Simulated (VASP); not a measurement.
Write the native input for VASP 6.6.1 that does the following.

| Property | Result |
| --- | --- |
| Task | single point |
| Functional | PBE |
| Potentials or basis | VASP PAW PBE potentials, release 64 (Al, Co, Ni) |
| Cutoff | 520 eV |
| k mesh | 6 × 6 × 4 |
| Occupations | gaussian, width 0.2 eV |
| Spin | no spin polarisation |
| Dipole correction | no |
| Further INCAR settings | ALGO = Fast; EDIFF = 1e-06; NBANDS = 50 |

The structure of Al6CoNi5 lies in POSCAR:

```
Al6CoNi5
1.0
    4.0669674646      0.0001129898      0.0000853914
    0.0001113634      4.0668073144      0.0002081800
    0.0000151109      0.0001134329      8.7352977324
Al Co Ni
6 1 5
Direct
   -0.0000017315      0.4999888851      0.1649514660
    0.0000005285      0.4999917350      0.5000027138
    0.0000026329      0.5000060867      0.8350522992
    0.4999969598      0.0000042900      0.1649483488
    0.4999995452      1.0000049081      0.4999991817
    0.5000024536      0.0000052184      0.8350498479
   -0.0000005642     -0.0000014506     -0.0000025137
   -0.0000020222     -0.0000216745      0.3308565576
   -0.0000013560      0.0000041285      0.6691439622
    0.5000046709      0.4999996691      0.0000013783
    0.4999989588      0.5000174130      0.3333908454
    0.4999999244      0.5000007913      0.6666059129
```

These files were run (other wordings do the same):

INCAR

```
SYSTEM = Al6CoNi5
PREC = Accurate
ENCUT = 520
EDIFF = 1E-6
ISMEAR = 0
SIGMA = 0.2
LREAL = .FALSE.
LASPH = .TRUE.
NELM = 100
ALGO = Fast
ISIF = 2
LWAVE = .FALSE.
LCHARG = .FALSE.
GGA = PE
NBANDS = 50
```

KPOINTS

```
regular mesh
0
G
  6 6 4
  0 0 0
```

Potentials or basis: VASP PAW PBE potentials, release 64 (Al, Co, Ni).

Run with:

```bash
$ cat potpaw_PBE.64/Al/POTCAR potpaw_PBE.64/Co/POTCAR potpaw_PBE.64/Ni/POTCAR > POTCAR
$ mpirun -np 1 vasp_std > vasp.out
```

Results of the run:

```yaml
Pressure: 0.0 GPa
Largest_force: 0.005 eV/Å
Band_gap_on_the_k_mesh: zero (an odd number of electrons rules out a gap without spin polarisation)
```

Caveat: the run has no spin polarisation.

Wall time 11 min on 1 thread of Intel(R) Xeon(R) 6975P-C (Granite Rapids), on a shared host, peak memory 0.55 GiB.
